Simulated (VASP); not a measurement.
Input of a VASP 6.6.1 run:

The input INCAR:

```
PREC     = Accurate       # precision mode
ENCUT    = 500            # plane-wave cutoff, eV
EDIFF    = 1E-6           # SCF threshold, eV
ISMEAR   = -1             # smearing method
SIGMA    = 0.3            # smearing width, eV
LREAL    = F              # projectors in reciprocal space
LASPH    = T              # aspherical terms in the spheres
NELM     = 200            # most SCF steps
ALGO     = Normal         # electronic algorithm
ISIF     = 2              # what is computed and relaxed
LWAVE    = F              # write WAVECAR
LCHARG   = T              # write CHGCAR
ISPIN    = 2              # spin polarisation
MAGMOM   = 1.5            # initial moments
LORBIT   = 11             # projections on sites
LMAXMIX  = 4              # l up to which the mixer works
LELF     = T              # ELF
LVHAR    = T            
NBANDS   = 16             # bands
GGA_COMPAT= F
```

File KPOINTS:

```
Automatic mesh
0
Gamma
  11 11 11
```

POSCAR

```
V
1.0
   -1.5408577377      1.5408577377      1.5408577377
    1.5408577377     -1.5408577377      1.5408577377
    1.5408577377      1.5408577377     -1.5408577377
V
1
Direct
    0.0000000000      0.0000000000      0.0000000000
```

Potentials or basis: VASP PAW LDA potentials, release 64 (V_sv).

Run with:

```sh
$ cat potpaw_LDA.64/V_sv/POTCAR > POTCAR
$ mpirun -np 1 vasp_std > vasp.out
```

**Question.** Predict the net moment.

**Answer.** 0.00 μB per cell.

**Question.** What does it give for the pressure?

**Answer.** -21.1 GPa.

Caveat: the cell stands under tension; so wide a smearing shifts energies and pressures; the moments typed at the start vanished in this run.

Time and hardware: the LDA single point behind this took 22 s (wall time) on one MPI rank of Intel Xeon 8481C. The host was shared with other jobs.
